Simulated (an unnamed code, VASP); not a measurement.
Al: VASP and the unnamed code over several settings

```
Al
1.0
     2.81246    0.00000    0.00000
    -1.40623    2.43566    0.00000
     0.00000    0.00000    4.86685
Al
2
Direct
  0.33333 0.66667 0.25000
  0.66667 0.33333 0.75000
```

Single points on this cell with VASP 6.6.1 and the unnamed code. Each row is one pair of runs. Alike in all rows: spin: off; k mesh: 6 × 6 × 3; smearing: fermi-dirac, width 0.05 eV; VASP's potentials, cutoff: VASP PAW PBE potentials, release 64 (Al), 520 eV.

```tsv
level	unnamed code's potentials, cutoff	gap on the k mesh at the Fermi level (eV), VASP	gap on the k mesh at the Fermi level (eV), the unnamed code	pressure (GPa), VASP	pressure (GPa), the unnamed code
PBEsol-based global hybrid	unnamed-code PAW, 420 eV	none	none	0.1	0.0
B3LYP	unnamed-code PAW, 420 eV	none	none	3.9	3.8
r2SCANh	unnamed-code PAW, 500 eV	none	none	-1.0	-0.7
r2SCAN50	unnamed-code PAW, 500 eV	none	none	-0.3	-0.3
```

Pressure (GPa): the two programs differ by at most 0.27.

A gap of «none» marks a metal or a gap that the smearing closes.

The k mesh is coarse, so the values compare programs but aren't converged.

The unnamed code was a development build.
